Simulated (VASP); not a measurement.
# AlP in VASP: notebook

AlP is run at these levels: PBE+D3(BJ); tasks: single point.

Everything below comes from runs of VASP 6.6.1. Logs are shortened: lines on timing, memory, paths and dates and some standing lists are left out, and cuts for length are marked.

## Step 1: The cell of the first run

The cell holds a slab with vacuum, 4 atoms: a = 3.927 Å, b = 3.927 Å, c = 17.504 Å, α = 90.00°, β = 90.00°, γ = 120.00°.

## Step 2: Single point, PBE+D3(BJ)

The input, INCAR:

```
  ALGO = Normal
  DIPOL = 0.5 0.5 0.365
  EDIFF = 1E-6
  ENCUT = 400
  GGA = PE
  GGA_COMPAT = False
  IDIPOL = 3
  ISIF = 2
  ISMEAR = 0
  IVDW = 12
  LASPH = True
  LCHARG = False
  LDIPOL = True
  LREAL = False
  LWAVE = False
  NBANDS = 16
  NELM = 120
  NELMDL = -8
  PREC = Accurate
  SIGMA = 0.05
```

The input, KPOINTS:

```
k-points
0
Gamma
  9 9 1
```

The input, POSCAR:

```
AlP
1.0
    3.9268568308      0.0000000000      0.0000000000
   -1.9634284154      3.4007577725      0.0000000000
    0.0000000000      0.0000000000     17.5035491357
Al P
2 2
Direct
    0.3333333333      0.6666666667      0.2570907172
    0.3333333333      0.6666666667      0.4725769902
    0.6666666667      0.3333333333      0.2571921005
    0.6666666667      0.3333333333      0.4726783735
```

Potentials or basis: VASP PAW PBE potentials, release 64 (Al, P).

Command:

```bash
> cat potpaw_PBE.64/Al/POTCAR potpaw_PBE.64/P/POTCAR > POTCAR
> mpirun -np 1 vasp_std > vasp.out
```

OUTCAR:

```text
EDIFF = 1E-6
   ENCUT = 400
   GGA = PE
   ISIF = 2
   ISMEAR = 0
   IVDW = 12
   LASPH = True
   LREAL = False
   NELM = 120
   NELMDL = -8
   PREC = Accurate
 IVDW          = 12

 ion  position               nearest neighbor table
   1  0.333  0.667  0.257-   3 2.27   3 2.27   3 2.27
   2  0.333  0.667  0.473-   4 2.27   4 2.27   4 2.27
   3  0.667  0.333  0.257-   1 2.27   1 2.27   1 2.27
   4  0.667  0.333  0.473-   2 2.27   2 2.27   2 2.27

  LATTYP: Found a hexagonal cell.
 ALAT       =     3.9268568308
 C/A-ratio  =     4.4573942697

  Lattice vectors:

 A1 = (   3.9268568308,   0.0000000000,   0.0000000000)
 A2 = (  -1.9634284154,   3.4007577725,   0.0000000000)
 A3 = (   0.0000000000,   0.0000000000,  17.5035491357)

Analysis of symmetry for initial positions (statically):
=====================================================================
 Subroutine PRICEL returns:
 Original cell was already a primitive cell.

 Routine SETGRP: Setting up the symmetry group for a
 hexagonal supercell.

 Subroutine GETGRP returns: Found  6 space group operations
 (whereof  6 operations were pure point group operations)
 out of a pool of 24 trial point group operations.

The static configuration has the point symmetry C_3v.

Analysis of symmetry for dynamics (positions and initial velocities):
=====================================================================
 Subroutine PRICEL returns:
 Original cell was already a primitive cell.

 Routine SETGRP: Setting up the symmetry group for a
 hexagonal supercell.

 Subroutine GETGRP returns: Found  6 space group operations
 (whereof  6 operations were pure point group operations)
 out of a pool of 24 trial point group operations.

The dynamic configuration has the point symmetry C_3v.

 Subroutine INISYM returns: Found  6 space group operations
 (whereof  6 operations are pure point group operations),
 and found     1 'primitive' translations

----------------------------------------------------------------------------------------

                                     Primitive cell

  volume of cell :     233.7475

  direct lattice vectors                    reciprocal lattice vectors
     3.926856831  0.000000000  0.000000000     0.254656598  0.147026055  0.000000000
    -1.963428415  3.400757772  0.000000000     0.000000000  0.294052110  0.000000000
     0.000000000  0.000000000 17.503549136     0.000000000  0.000000000  0.057131270

  length of vectors
     3.926856831  3.926856831 17.503549136     0.294052110  0.294052110  0.057131270

  position of ions in fractional coordinates (direct lattice)
     0.333333333  0.666666667  0.257090717
     0.333333333  0.666666667  0.472576990
     0.666666667  0.333333333  0.257192100
     0.666666667  0.333333333  0.472678374

  ion indices of the primitive-cell ions
   primitive index   ion index
                 1           1
                 2           2
                 3           3
                 4           4

----------------------------------------------------------------------------------------

 KPOINTS: k-points

Automatic generation of k-mesh.
 Grid dimensions read from file:
 generate k-points for:    9    9    1

 Generating k-lattice:

  Cartesian coordinates                     Fractional coordinates (reciprocal lattice)
     0.028295178  0.016336228  0.000000000     0.111111111  0.000000000  0.000000000
     0.000000000  0.032672457  0.000000000     0.000000000  0.111111111  0.000000000
     0.000000000  0.000000000  0.057131270     0.000000000  0.000000000  1.000000000

  Length of vectors
     0.032672457  0.032672457  0.057131270

  Shift w.r.t. Gamma in fractional coordinates (k-lattice)
     0.000000000  0.000000000  0.000000000

 Subroutine IBZKPT returns following result:
 ===========================================

 Found     12 irreducible k-points:

 Following reciprocal coordinates:
            Coordinates               Weight
  0.000000  0.000000  0.000000      1.000000
  0.111111  0.000000  0.000000      6.000000
  0.222222 -0.000000  0.000000      6.000000
  0.333333  0.000000  0.000000      6.000000
  0.444444 -0.000000  0.000000      6.000000
  0.111111  0.111111  0.000000      6.000000
  0.222222  0.111111  0.000000     12.000000
  0.333333  0.111111  0.000000     12.000000
  0.444444  0.111111  0.000000      6.000000
  0.222222  0.222222  0.000000      6.000000
  0.333333  0.222222  0.000000     12.000000
  0.333333  0.333333  0.000000      2.000000
   k-points           NKPTS =     12   k-points in BZ     NKDIM =     12   number of bands    NBANDS=     16
   number of dos      NEDOS =    301   number of ions     NIONS =      4
   total plane-waves  NPLWV =  94080
   dimension x,y,z NGX =    28 NGY =   28 NGZ =  120
   dimension x,y,z NGXF=    56 NGYF=   56 NGZF=  240
   ions per type =               2   2
   NGX,Y,Z   is equivalent  to a cutoff of  11.85, 11.85, 11.40 a.u.
   NGXF,Y,Z  is equivalent  to a cutoff of  23.71, 23.71, 22.79 a.u.
 SYSTEM =  unknown system
   PREC   = accura    normal or accurate (medium, high low for compatibility)
   ISTART =      0    job   : 0-new  1-cont  2-samecut
   ICHARG =      2    charge: 1-file 2-atom 10-const
   ISPIN  =      1    spin polarized calculation?
   LNONCOLLINEAR =      F non collinear calculations
   LSORBIT =      F    spin-orbit coupling
   LASPH  =      T    aspherical Exc in radial PAW
   ENCUT  =  400.0 eV  29.40 Ry    5.42 a.u.   6.40  6.40 28.54*2*pi/ulx,y,z
   NELM   =    120;   NELMIN=  2; NELMDL= -8     # of ELM steps
   EDIFF  = 0.1E-05   stopping-criterion for ELM
   LREAL  =      F    real-space projection
   EDIFFG = 0.1E-04   stopping-criterion for IOM
   NSW    =      0    number of steps for IOM
   IBRION =     -1    ionic relax: 0-MD 1-quasi-New 2-CG
   NFREE  =      0    steps in history (QN), initial steepest desc. (CG)
   ISIF   =      2    stress and relaxation
   ISYM   =      2    0-nonsym 1-usesym 2-fastsym
   POTIM  = 0.5000    time-step for ionic-motion
   TEBEG  =    0.0;   TEEND  =   0.0 temperature during run
   PSTRESS=    0.0 pullay stress
   NELECT =      16.0000    total number of electrons
   NUPDOWN=      -1.0000    fix difference up-down
   EMIN   =  10.00;   EMAX   =-10.00  energy-range for DOS
   EFERMI =   0.00;   METHOD = LEGACY
   ISMEAR =     0;   SIGMA  =   0.05  broadening in eV -4-tet -1-fermi 0-gaus
   EFERMI_NEDOS =   21; number of points for ismear=-14 and -15
   IALGO  =     38    algorithm
   IMIX   =      4    mixing-type and parameters
     AMIX     =   0.40;   BMIX     =  1.00
     AMIX_MAG =   1.60;   BMIX_MAG =  1.00
  volume/ion in A,a.u.               =      58.44       394.35
  Fermi-wavevector in a.u.,A,eV,Ry     =   0.669678  1.265507  6.101781  0.448468
  Thomas-Fermi vector in A             =   1.744965
   LORBIT       =      0    0 simple, 1 ext, 2 COOP (PROOUT), +10 PAW based schemes
   GGA     = PE    functional components
   LHFCALC =     F    Hartree Fock is set to
   AEXX    =    0.0000 exact exchange contribution
   IVDW    =    12    specifies the selected vdW correction
   LEPSILON=     F    determine dielectric tensor
   LRPA    =     F    only Hartree local field effects (RPA)
 non-spin polarized calculation
 Gauss-broadening in eV      SIGMA  =   0.05
  energy-cutoff  :      400.00
  volume of cell :      233.75
 maximum number of plane-waves:      4285
 NGX is ok and might be reduce to    28
   NGX = 13   NGY = 13   NGZ = 57

 dipolmoment           0.000000      0.000000     -0.000019 electrons x Angstroem

 number of electron      16.0000000 magnetization

 dipolmoment           0.000000      0.000000      0.000672 electrons x Angstroem

 Free energy of the ion-electron system (eV)
  ---------------------------------------------------
  ext. energy  EPLUGINS =         0.00000000
  ---------------------------------------------------
  free energy    TOTEN  =       -18.46058509 eV

  energy without entropy =      -18.46058509  energy(sigma->0) =      -18.46058509

 E-fermi :  -1.1028     XC(G=0):  -4.1338

 val. band max:       -1.3194598445   @ k =   0.3333   0.3333   0.0000
 cond. band min:      -0.2546217728   @ k =   0.3333   0.3333   0.0000
 fundamental gap:      1.0648380717
 Fermi energy:        -1.1027761897

 k-point     1 :       0.0000    0.0000    0.0000
  band No.  band energies     occupation
      1     -12.6728      2.00000
      2     -12.4193      2.00000
      3      -4.5818      2.00000
      4      -3.0542      2.00000
      5      -2.9330      2.00000
      6      -2.9330      2.00000
[... 8 lines left out ...]
     15       2.7765      0.00000
     16       3.1490      0.00000

 k-point     2 :       0.1111    0.0000    0.0000
  band No.  band energies     occupation
      1     -12.5605      2.00000
      2     -12.3095      2.00000
      3      -4.4661      2.00000
      4      -3.7297      2.00000
      5      -3.5417      2.00000
      6      -3.0928      2.00000
[... 8 lines left out ...]
     15       3.2025      0.00000
     16       3.3253      0.00000

 k-point     3 :       0.2222   -0.0000    0.0000
  band No.  band energies     occupation
      1     -12.2414      2.00000
      2     -11.9985      2.00000
      3      -5.1678      2.00000
      4      -4.8854      2.00000
      5      -4.0653      2.00000
      6      -3.4361      2.00000
[... 8 lines left out ...]
     15       4.0751      0.00000
     16       4.2333      0.00000

 k-point     4 :       0.3333    0.0000    0.0000
  band No.  band energies     occupation
      1     -11.7872      2.00000
      2     -11.5591      2.00000
      3      -6.4514      2.00000
      4      -6.1410      2.00000
      5      -3.7559      2.00000
      6      -3.5862      2.00000
[... 8 lines left out ...]
     15       4.9943      0.00000
     16       5.6276      0.00000

 k-point     5 :       0.4444   -0.0000    0.0000
  band No.  band energies     occupation
      1     -11.3947      2.00000
      2     -11.1845      2.00000
      3      -7.2827      2.00000
      4      -6.9476      2.00000
      5      -3.9374      2.00000
      6      -3.7625      2.00000
[... 8 lines left out ...]
     15       5.5871      0.00000
     16       5.6229      0.00000

 k-point     6 :       0.1111    0.1111    0.0000
  band No.  band energies     occupation
      1     -12.3444      2.00000
      2     -12.0986      2.00000
      3      -4.7436      2.00000
      4      -4.4611      2.00000
      5      -4.1713      2.00000
      6      -3.4592      2.00000
[... 8 lines left out ...]
     15       3.4231      0.00000
     16       4.0936      0.00000

 k-point     7 :       0.2222    0.1111    0.0000
  band No.  band energies     occupation
      1     -11.9525      2.00000
      2     -11.7184      2.00000
      3      -5.9196      2.00000
      4      -5.6206      2.00000
      5      -3.9665      2.00000
      6      -3.7736      2.00000
[... 8 lines left out ...]
     15       3.8852      0.00000
     16       4.5062      0.00000

 k-point     8 :       0.3333    0.1111    0.0000
  band No.  band energies     occupation
      1     -11.5067      2.00000
      2     -11.2903      2.00000
      3      -6.9272      2.00000
      4      -6.6011      2.00000
      5      -4.3212      2.00000
      6      -4.1144      2.00000
[... 8 lines left out ...]
     15       5.1148      0.00000
     16       5.1812      0.00000

 k-point     9 :       0.4444    0.1111    0.0000
  band No.  band energies     occupation
      1     -11.2837      2.00000
      2     -11.0792      2.00000
      3      -7.3490      2.00000
      4      -7.0081      2.00000
      5      -4.4447      2.00000
      6      -4.2334      2.00000
[... 8 lines left out ...]
     15       5.5148      0.00000
     16       5.6147      0.00000

 k-point    10 :       0.2222    0.2222    0.0000
  band No.  band energies     occupation
      1     -11.5533      2.00000
      2     -11.3344      2.00000
      3      -6.6485      2.00000
      4      -6.3269      2.00000
      5      -4.7223      2.00000
      6      -4.4948      2.00000
[... 8 lines left out ...]
     15       3.8376      0.00000
     16       4.4181      0.00000

 k-point    11 :       0.3333    0.2222    0.0000
  band No.  band energies     occupation
      1     -11.2251      2.00000
      2     -11.0229      2.00000
      3      -7.1598      2.00000
      4      -6.8171      2.00000
      5      -5.1690      2.00000
      6      -4.9262      2.00000
[... 8 lines left out ...]
     15       4.7983      0.00000
     16       5.3321      0.00000

 k-point    12 :       0.3333    0.3333    0.0000
  band No.  band energies     occupation
      1     -11.1024      2.00000
      2     -10.9072      2.00000
      3      -7.1950      2.00000
      4      -6.8424      2.00000
      5      -5.5628      2.00000
      6      -5.3108      2.00000
[... 8 lines left out ...]
     15       4.6817      0.00000
     16       5.0157      0.00000

------------------------ aborting loop because EDIFF is reached ----------------------------------------

 vacuum level on the upper side and lower side of the slab       (xc-potential included)        -0.133        -0.134

 Edisp (eV)   -0.71598

 E8    (eV) :    -0.3062

  FORCE on cell =-STRESS in cart. coord.  units (eV):
  Direction    XX          YY          ZZ          XY          YZ          ZX
  --------------------------------------------------------------------------------------
  -------------------------------------------------------------------------------------
  Total      -0.49249    -0.49249     1.40757     0.00000    -0.00000     0.00000
  in kB      -3.37568    -3.37568     9.64793     0.00000    -0.00000     0.00000
  external pressure =        0.97 kB  Pullay stress =        0.00 kB

 VOLUME and BASIS-vectors are now :
 -----------------------------------------------------------------------------
  energy-cutoff  :      400.00
  volume of cell :      233.75
      direct lattice vectors                 reciprocal lattice vectors
     3.926856831  0.000000000  0.000000000     0.254656598  0.147026055  0.000000000
    -1.963428415  3.400757772  0.000000000     0.000000000  0.294052110  0.000000000
     0.000000000  0.000000000 17.503549136     0.000000000  0.000000000  0.057131270

 POSITION                                       TOTAL-FORCE (eV/Angst)
 -----------------------------------------------------------------------------------
     -0.00000      2.26717      4.50000        -0.000000      0.000000     -0.151340
     -0.00000      2.26717      8.27177        -0.000000     -0.000000      0.151447
      1.96343      1.13359      4.50177         0.000000      0.000000     -0.227331
      1.96343      1.13359      8.27355         0.000000     -0.000000      0.227224
 -----------------------------------------------------------------------------------
    total drift:                               -0.000000      0.000000     -0.000138

  FREE ENERGIE OF THE ION-ELECTRON SYSTEM (eV)
  ---------------------------------------------------
  free  energy   TOTEN  =       -19.1765694626 eV

  energy  without entropy=      -19.1765694626  energy(sigma->0) =      -19.17656946

 vacuum level on the upper side and lower side of the slab         3.437         3.437
```

Wall time 76 s (1 thread of Intel Xeon (Emerald Rapids), shared host); peak memory 0.29 GiB.

Results:

* Free energy: -19.1766 eV
* Largest force: 0.227 eV/Å
* Band gap on the k mesh: 1.06 eV
* Dispersion energy per atom: -0.179 eV

Forces in eV/Å, atoms in the order of the input:
```
Al   0.000  0.000 -0.151
Al   0.000  0.000  0.151
P    0.000  0.000 -0.227
P    0.000  0.000  0.227
```

Levels at points of the mesh, in eV from the valence-band top:
```csv
k point,band 5,band 6,band 7,band 8,band 9,band 10,band 11,band 12
"(0.00, 0.00, 0.00)",-1.61,-1.61,-1.48,-1.48,1.37,2.29,3.80,3.80
```

## Step 3: Single point, PBE+D3(BJ)

The input, INCAR:

```
PREC = Accurate
ENCUT = 400
EDIFF = 1E-6
ISMEAR = 0
SIGMA = 0.05
LREAL = False
LASPH = True
NELM = 120
ALGO = Normal
ISIF = 2
LWAVE = False
LCHARG = False
LDIPOL = True
IDIPOL = 3
DIPOL = 0.5 0.5 0.357
GGA = PE
IVDW = 12
NBANDS = 16
GGA_COMPAT = False
NELMDL = -8
```

The input, KPOINTS:

```
Automatic mesh
0
Gamma
  9 9 1
```

The input, POSCAR:

```
AlP
1.0
    3.9268568308      0.0000000000      0.0000000000
   -1.9634284154      3.4007577725      0.0000000000
    0.0000000000      0.0000000000     17.5035491357
Al P
2 2
Direct
    0.3333333333      0.6666666667      0.2570907172
    0.3333333333      0.6666666667      0.4571515471
    0.6666666667      0.3333333333      0.2571921005
    0.6666666667      0.3333333333      0.4572529305
```

Potentials or basis: VASP PAW PBE potentials, release 64 (Al, P).

Command:

```bash
> cat potpaw_PBE.64/Al/POTCAR potpaw_PBE.64/P/POTCAR > POTCAR
> mpirun -np 1 vasp_std > vasp.out
```

It took 64 s on 1 thread of Intel Xeon 8481C, shared host; peak memory 0.29 GiB.

The run converged. Its results:

* Free energy: -19.0204 eV
* Largest force: 0.495 eV/Å
* Band gap on the k mesh: 0.56 eV
* Dispersion energy per atom: -0.188 eV

Forces in eV/Å, atoms in the order of the input:
```
Al   0.000  0.000 -0.328
Al   0.000  0.000  0.328
P    0.000  0.000 -0.495
P    0.000  0.000  0.495
```

Levels at points of the mesh, in eV from the valence-band top:
```csv
k point,band 5,band 6,band 7,band 8,band 9,band 10,band 11,band 12
"(0.00, 0.00, 0.00)",-1.93,-1.72,-1.69,-1.69,0.95,2.18,3.44,3.44
```

Caveat: semilocal functionals underestimate gaps, and a narrow one can read as zero.

## Step 4: Single point, PBE+D3(BJ)

The input, INCAR:

```
ALGO     = Normal         # electronic algorithm
DIPOL    = 0.5 0.5 0.409
EDIFF    = 1E-6           # SCF threshold, eV
ENCUT    = 400            # plane-wave cutoff, eV
GGA      = PE             # functional
GGA_COMPAT= False        
IDIPOL   = 3            
ISIF     = 2              # what is computed and relaxed
ISMEAR   = 0              # smearing method
IVDW     = 12             # dispersion correction
LASPH    = True           # aspherical terms in the spheres
LCHARG   = False          # write CHGCAR
LDIPOL   = True         
LREAL    = False          # projectors in reciprocal space
LWAVE    = False          # write WAVECAR
NBANDS   = 16             # bands
NELM     = 120            # most SCF steps
NELMDL   = -8           
PREC     = Accurate       # precision mode
SIGMA    = 0.05           # smearing width, eV
```

The input, KPOINTS:

```
k-points
0
Gamma
  9 9 1
```

The input, POSCAR:

```
AlP
1.0
    3.9268568308      0.0000000000      0.0000000000
   -1.9634284154      3.4007577725      0.0000000000
    0.0000000000      0.0000000000     17.5035491357
Al P
2 2
Direct
    0.3333333333      0.6666666667      0.2570907172
    0.3333333333      0.6666666667      0.5599878340
    0.6666666667      0.3333333333      0.2571921005
    0.6666666667      0.3333333333      0.5600892173
```

Command:

```bash
> cat potpaw_PBE.64/Al/POTCAR potpaw_PBE.64/P/POTCAR > POTCAR
> mpirun -np 1 vasp_std > vasp.out
```

Wall time 58 s (1 thread of Intel Xeon 8481C, shared host); peak memory 0.29 GiB.

The run converged. Its results:

```yaml
Free_energy: -19.2346 eV
Largest_force: 0.022 eV/Å
Band_gap_on_the_k_mesh: 2.19 eV (least direct gap 2.40 eV)
Dispersion_energy_per_atom: -0.143 eV
```

Forces in eV/Å, atoms in the order of the input:
```
Al   0.000  0.000  0.021
Al   0.000  0.000 -0.020
P    0.000  0.000  0.022
P    0.000  0.000 -0.022
```

Levels at points of the mesh, in eV from the valence-band top:
```tsv
k point	band 4	band 5	band 6	band 7	band 8	band 9	band 10	band 11	band 12	band 13
(0.00, 0.00, 0.00)	-1.84	-1.01	-1.01	-1.00	-1.00	2.19	2.46	4.26	4.50	4.50
```

## Step 5: The runs side by side

| cell | gap on the mesh (eV) | largest force (eV/Å) |
| --- | --- | --- |
| as given, atomic positions A | 1.06 | 0.23 |
| as given, atomic positions B | 0.56 | 0.50 |
| as given, atomic positions C | 2.19 | 0.02 |

Alike in all rows: task single point; level PBE+D3(BJ); potentials or basis VASP PAW PBE potentials, release 64 (Al, P); no spin polarisation; k mesh 9 × 9 × 1; cutoff (eV) 400; smearing gaussian 0.05 eV.

Caveats: semilocal functionals underestimate gaps, and a narrow one can read as zero (at least some runs).

Total energies depend on the potentials used, so only differences within one code and one set of settings carry meaning.
